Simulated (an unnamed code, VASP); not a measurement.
## Two plane-wave programs on HfS2

Contents of POSCAR:

```
HfS2
1.0
    3.4850841201      0.0000000000      0.0000000000
   -1.7425420600      3.0181713824      0.0000000000
    0.0000000000      0.0000000000      5.6432238246
Hf S
1 2
Direct
    0.0000000000      0.0000000000      0.0000000000
    0.3333333333      0.6666666667      0.2635290623
    0.6666666667      0.3333333333      0.7364709377
```

INCAR.step1

```
SYSTEM = HfS2
ALGO = Normal
EDIFF = 1E-5
ENCUT = 550
GGA = PE
GGA_COMPAT = .FALSE.
ISMEAR = -1
LASPH = .TRUE.
LCHARG = .FALSE.
LMAXMIX = 4
LREAL = .FALSE.
LSORBIT = .TRUE.
LWAVE = .TRUE.
MAGMOM = 0 0 0 0 0 0 0 0 0
NBANDS = 35
NELM = 200
PREC = Accurate
SIGMA = 0.02
```

Contents of INCAR.step2:

```
SYSTEM = HfS2
ALGO = Normal
EDIFF = 1E-6
ENCUT = 550
GGA_COMPAT = .FALSE.
ISIF = 2
ISMEAR = -1
ISTART = 1
LASPH = .TRUE.
LCHARG = .TRUE.
LMAXMIX = 4
LMIXTAU = .TRUE.
LORBIT = 11
LORBMOM = .TRUE.
LREAL = .FALSE.
LSORBIT = .TRUE.
LVHAR = .TRUE.
LWAVE = .FALSE.
MAGMOM = 0 0 0 0 0 0 0 0 0
METAGGA = R2SCAN
NBANDS = 35
NELM = 200
PREC = Accurate
SIGMA = 0.02
```

KPOINTS

```
k-points
0
G
  12 12 4
  0 0 0
```

Input for the unnamed code:

```yaml
crystal:
  lattice:
    - [3.4850841201, 0.0, 0.0]
    - [-1.74254206, 3.0181713824, 0.0]
    - [0.0, 0.0, 5.6432238246]
  atoms:
    - { symbol: Hf, position: [0.0, 0.0, 0.0] }
    - { symbol: S, position: [0.3333333333, 0.6666666667, 0.2635290623] }
    - { symbol: S, position: [0.6666666667, 0.3333333333, 0.7364709377] }
kpoints:
  mp_grid: { grid: [12, 12, 4] }
  band_path:
    path:
      - [0.0, 0.0, 0.0]
      - [0.5, 0.0, 0.0]
      - [0.3333333333, 0.3333333333, 0.0]
      - [0.0, 0.0, 0.5]
      - [0.5, 0.0, 0.5]
      - [0.3333333333, 0.3333333333, 0.5]
      - [0.0, 0.25, 0.25]
      - [0.0, 0.5, 0.5]
    npoints: 1
hamiltonian:
  xc: r2scan
scf:
  occupations: { method: fermi_dirac, width: 0.02 }
  n_extra_bands: 8
magnetization:
  noncollinear: true
  spin_orbit: true
output:
  forces: true
  stress: true
  eigenvalues: true
  write_density: true
  write_potential: true
  elf: true
  volumetric_format: npy
```

Change from the starting cell: hydrostatic strain -4.0%.

Alike in both runs: task single point; functional r2SCAN; k mesh 12 × 12 × 4; occupations fermi-dirac, width 0.02 eV; non-collinear spin, spin-orbit coupling.

|  | VASP | unnamed code |
| --- | --- | --- |
| version | VASP 6.6.1 | unnamed code |
| potentials or method | VASP PAW PBE potentials, release 64 (Hf_pv, S) | plane waves, PAW |
| plane-wave cutoff (eV) | 550 | 500 |
| valence electrons in the cell | 22 | 38 |

|  | VASP | unnamed code | unnamed code less VASP |
| --- | --- | --- | --- |
| pressure (GPa) | 8.0 | 8.6 | +0.58 |
| traceless stress, the component that is largest in VASP (GPa) | -3.75 | -3.77 | -0.020 |
| rms of the force components (eV/Å) | 0.059 | 0.027 | -0.0318 |

VASP's potentials were made for PBE, not for r2SCAN. Atom by atom the forces differ by 0.032 eV/Å (rms over components). VASP's potentials hold 22 valence electrons a cell and the unnamed code's 38, so a difference there can come from the potentials and not from the codes.

Run times:

- unnamed code: 8.4 s of wall time on 1 NVIDIA H100 GPU, with 2 threads of an AMD EPYC 7R13 (Zen 3).

Each run was timed once on a host shared with other jobs, which can slow it. A time includes anything else that the run computed. The unnamed code was a development build. These times show the scale of the cost.
